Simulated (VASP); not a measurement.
Runs of VASP 6.6.1 on TaN. The structure is that of space group Fm-3m (No. 225), or close to it. The cells are those of the table. 

```csv
level,cell,gap on the mesh (eV),pressure (GPa),moment (μB)
PBEsol,"a = 3.111 Å, angles 60.0°, 2 atoms",none,-4.9,0.00
PBEsol+D3(BJ),"a = 3.093 Å, angles 60.0°, 2 atoms",none,(b),0.00
revPBE+D3(BJ),"a = 3.103 Å, angles 60.0°, 2 atoms",none,-3.4,0.00
PBEsol+D3(BJ),"a = 3.073 Å, angles 60.0°, 2 atoms",none,1.0,0.00
PBEsol,"a = 3.073 Å, angles 60.0°, 2 atoms",none,(a),0.00
```

Alike in all rows: task single point; potentials or basis VASP PAW PBE potentials, release 64 (Ta_pv, N); spin collinear; k mesh 10 × 10 × 10; cutoff (eV) 600; smearing gaussian 0.05 eV.

Task: Estimate the missing entries.

Result: (a) 8.5; (b) -6.2.

Caveats: the PAW data sets were made with another functional, which shifts forces and pressure a little; spin-orbit coupling is left out, which moves the levels of the heavy elements; the cell stands under tension (at least some runs); the cell stands under pressure (at least some runs).

A k mesh can miss the band edges, and the runs leave out spin-orbit coupling on Ta.

A gap of «none» marks levels without a gap at the run's occupations.

Wall times with 2 atoms in the input: PBEsol single point (2 runs), 28 to 47 s each; PBEsol+D3(BJ) single point (2 runs), 39 to 49 s each; revPBE+D3(BJ) single point, 46 s. They ran on one MPI rank of Intel Xeon (Emerald Rapids) or Intel Xeon 8481C. The times give a sense of scale, and aren't a controlled comparison. The hosts were shared with other jobs, which can slow a run.
